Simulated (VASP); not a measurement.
Input of a VASP 6.6.1 run:

Contents of INCAR:

```
PREC = Accurate
ENCUT = 520
EDIFF = 1E-6
ISMEAR = -1
SIGMA = 0.03
LREAL = False
LASPH = True
NELM = 80
ALGO = Normal
ISIF = 2
LWAVE = False
LCHARG = True
GGA = PE
LELF = True
LVHAR = True
NBANDS = 8
```

The input KPOINTS:

```
Automatic mesh
0
Gamma
  14 14 14
```

Contents of POSCAR:

```
Li
1.0
   -1.7062267300      1.7062267300      1.7062267300
    1.7062267300     -1.7062267300      1.7062267300
    1.7062267300      1.7062267300     -1.7062267300
Li
1
Direct
    0.0000000000      0.0000000000      0.0000000000
```

Potentials or basis: VASP PAW PBE potentials, release 64 (Li_sv).

Command:

```console
$ cat potpaw_PBE.64/Li_sv/POTCAR > POTCAR
$ mpirun -np 1 vasp_std > vasp.out
```

(1) Estimate the band gap on the k mesh.

Results:

(1) zero (an odd number of electrons rules out a gap without spin polarisation).

The PBE single point behind this needed 24 s (wall time) on one MPI rank of Intel Xeon 8259CL. The host was shared with other jobs.
